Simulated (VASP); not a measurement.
Here is a VASP 6.6.1 calculation.

Contents of INCAR:

```
SYSTEM = H2O
ALGO = Normal ; DIPOL = 0.5 0.5 0.604
EDIFF = 1E-7 ; ENCUT = 520
GGA = PE ; IDIPOL = 3
ISIF = 2 ; ISMEAR = 0
IVDW = 12 ; LASPH = .TRUE.
LCHARG = .FALSE. ; LDIPOL = .TRUE.
LREAL = .FALSE. ; LWAVE = .FALSE.
NBANDS = 11 ; NELM = 60
PREC = Accurate ; SIGMA = 0.1
```

File KPOINTS:

```
k-points
0
G
  3 3 1
  0 0 0
```

POSCAR

```
H2O
1.0
    6.6501031496      0.0000000000      0.0000000000
    0.0000000000      6.6501031496      0.0000000000
    0.0000000000      0.0000000000     24.5536773622
O H
1 2
Direct
   -0.0660563149      0.2489515860      0.5934682776
   -0.2161770578      0.2489992235      0.5864369079
   -0.0478723287      0.2493710821      0.6331805020
```

Potentials or basis: VASP PAW PBE potentials, release 64 (O, H).

Command:

```sh
$ cat potpaw_PBE.64/O/POTCAR potpaw_PBE.64/H/POTCAR > POTCAR
$ mpirun -np 1 vasp_std > vasp.out
```

(1) What does it give for the largest force?

(2) What does it give for the dispersion energy per atom?

(3) Predict the gap between the frontier levels.

Results:

(1) 1.822 eV/Å.

(2) -0.004 eV.

(3) 5.65 eV.

Timing: the PBE+D3(BJ) single point behind this (3 atoms in its input) took 5.4 min on one MPI rank of Intel Xeon 8259CL. The host was shared with other jobs, which can slow a run.
